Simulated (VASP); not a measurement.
A run of VASP 6.6.1:

File INCAR:

```
SYSTEM = ZnCd3Te4
PREC = Accurate ; ENCUT = 500
EDIFF = 1E-6 ; ISMEAR = 0
SIGMA = 0.1 ; LREAL = .FALSE.
LASPH = .TRUE. ; NELM = 120
ALGO = Normal ; ISIF = 2
LWAVE = .FALSE. ; LCHARG = .FALSE.
GGA = PE ; NBANDS = 46
GGA_COMPAT = .FALSE.
```

The input KPOINTS:

```
regular mesh
0
G
  4 4 2
  0 0 0
```

The input POSCAR:

```
ZnCd3Te4
1.0
    4.3002804000      0.0000000000      0.0000000000
    0.0000000000      4.3002804000      0.0000000000
    0.0000000000      0.0000000000     12.1630297300
Zn Cd Te
1 3 4
Direct
    0.0000000000      0.0000000000      0.0000000000
    0.5000000000      0.5000000000      0.2500000000
    0.0000000000      0.0000000000      0.5000000000
    0.5000000000      0.5000000000      0.7500000000
    0.0000000000      0.0000000000      0.2500000000
    0.5000000000      0.5000000000      0.5000000000
    0.0000000000      0.0000000000      0.7500000000
    0.5000000000      0.5000000000      0.0000000000
```

Potentials or basis: VASP PAW PBE potentials, release 64 (Zn, Cd, Te).

Command:

```bash
$ cat potpaw_PBE.64/Zn/POTCAR potpaw_PBE.64/Cd/POTCAR potpaw_PBE.64/Te/POTCAR > POTCAR
$ mpirun -np 1 vasp_std > vasp.out
```

Hardware: 1 thread of Oxide Virtual Turin-like Processor (shared host).

Problem. Estimate the wall time of this run.

Solution. Wall time 2.3 min on 1 thread of Oxide Virtual Turin-like Processor, on a shared host, peak memory 0.32 GiB. Counts: scf iterations 15, k points 12.
